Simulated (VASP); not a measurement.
Here is a VASP 6.6.1 calculation.

Contents of INCAR:

```
PREC     = Accurate       # precision mode
ENCUT    = 600            # plane-wave cutoff, eV
EDIFF    = 1E-6           # SCF threshold, eV
ISMEAR   = 0              # smearing method
SIGMA    = 0.1            # smearing width, eV
LREAL    = F              # projectors in reciprocal space
LASPH    = T              # aspherical terms in the spheres
NELM     = 100            # most SCF steps
ALGO     = Normal         # electronic algorithm
ISIF     = 3              # what is computed and relaxed
LWAVE    = F              # write WAVECAR
LCHARG   = F              # write CHGCAR
GGA      = PE             # functional
IBRION   = 2              # ionic algorithm
NSW      = 100            # ionic steps
EDIFFG   = -0.01          # ionic threshold
```

Contents of KPOINTS:

```
Automatic mesh
0
Gamma
  12 12 10
```

The input POSCAR:

```
As2Se
1.0
    3.6501400244      0.0000000000      0.0000000000
    0.0000000000      3.6501400244      0.0000000000
    0.0000000000      0.0000000000      5.1723631318
As Se
2 1
Direct
    0.5000000000      0.0000000000      0.8908609648
    0.0000000000      0.5000000000      0.1091390352
    0.0000000000      0.0000000000      0.5000000000
```

Potentials or basis: VASP PAW PBE potentials, release 64 (As, Se).

Command:

```sh
$ cat potpaw_PBE.64/As/POTCAR potpaw_PBE.64/Se/POTCAR > POTCAR
$ mpirun -np 1 vasp_std > vasp.out
```

(1) Estimate the relaxed cell.

(2) Predict the space group after relaxing (to 0.1 Å).

Results:

(1) a = 3.733 Å, b = 3.733 Å, c = 4.975 Å, α = 90.00°, β = 90.00°, γ = 90.00°.

(2) P-4m2 (No. 115).

The PBE cell relaxation behind this (3 atoms in its input) took 7.6 min (wall time) on one MPI rank of AMD EPYC 7R13 (Zen 3). The host was shared, so the time is rough.
